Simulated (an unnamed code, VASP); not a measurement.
Cd4TeO3 in VASP and in the unnamed code

```
Cd Te O
1.0
     3.07348    0.00000    0.00000
     0.00000    3.07348    0.00000
     0.00000    0.00000   13.78876
Cd Te O
4 1 3
Direct
  0.00000 0.00000 0.81105
  0.00000 0.00000 0.18895
  0.00000 0.00000 0.39680
  0.00000 0.00000 0.60320
  0.50000 0.50000 0.00000
  0.50000 0.50000 0.27462
  0.50000 0.50000 0.50000
  0.50000 0.50000 0.72538
```

Change from the starting cell: species swapped into the Al4Ni3Pt type (P4/mmm, No. 123).

Alike in both runs: functional PBE; k mesh 4 × 4 × 1; occupations gaussian, width 0.15 eV; no spin polarisation.

The unnamed code relaxed the structure, and its values are those at the end. VASP's run is a single point on that final structure, the one shown.

```csv
,VASP,unnamed code
version,VASP 6.6.1,unnamed code
potentials or method,"VASP PAW PBE potentials, release 64 (Cd, Te, O)","scalar-relativistic, plane waves, PAW"
plane-wave cutoff (eV),600,420
valence electrons in the cell,72,114
```

|  | VASP | unnamed code | unnamed code less VASP |
| --- | --- | --- | --- |
| gap on the k mesh at the Fermi level (eV) | none | none | - |
| pressure (GPa) | 0.2 | -0.3 | -0.43 |
| rms of the force components (eV/Å) | 0.015 | 0.008 | -0.0068 |

A gap of «none» marks a metal or a gap that the smearing closes. With one functional, cell and mesh, what is left measures potentials, basis and numerics. VASP's potentials hold 72 valence electrons a cell and the unnamed code's 114, so a difference there can come from the potentials and not from the codes.

The k mesh is coarse, so the values compare programs but aren't converged. Spin-orbit coupling is off throughout.

Time and hardware:

- unnamed code: 59 s of wall time on 1 thread of an Intel Xeon at 2.5 GHz (Skylake/Cascade Lake), started by `dft run input.yaml --threads 1 --pin off --max-ram 2560MiB --backend cpu --events-out ev --progress --plain --runs-dir out`.

Each run was timed once on a host shared with other jobs, which can slow it. The unnamed code's time covers its whole relaxation, of 7 steps. The unnamed code was a development build.
